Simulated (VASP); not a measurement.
HfGe, 2 atoms in the cell. Symmetry: F-43m, No. 216, cubic system. Conventional cell: a = 6.771 Å, b = 6.771 Å, c = 6.771 Å, α = 90.00°, β = 90.00°, γ = 90.00°. Hf (site symmetry -43m) has 4 Ge at 2.93 Å within 3.9 Å. Within 3.9 Å of Ge (site symmetry -43m) lie 4 Hf at 2.93 Å. 

```yaml
Program: VASP 6.6.1
Task: single point
Functional: PBE
Potentials_or_basis: VASP PAW PBE potentials, release 64 (Hf_pv, Ge_d)
Cutoff: 500 eV
k_mesh: 6 × 6 × 6
Occupations: gaussian, width 0.1 eV
Spin: no spin polarisation
Dipole_correction: no
Further_INCAR_settings: ALGO = Normal; EDIFF = 1e-06; NBANDS = 19
```

Potentials or basis: VASP PAW PBE potentials, release 64 (Hf_pv, Ge_d).

Run with:

```sh
$ cat potpaw_PBE.64/Hf_pv/POTCAR potpaw_PBE.64/Ge_d/POTCAR > POTCAR
$ mpirun -np 1 vasp_std > vasp.out
```

Hardware: 1 thread of Intel Xeon 8481C (shared host).

Estimate the wall time of this run.

Run time: 52 s on 1 thread of Intel Xeon 8481C, with other jobs on the host, peak memory 0.2 GiB. Counts: scf iterations 14, k points 16.
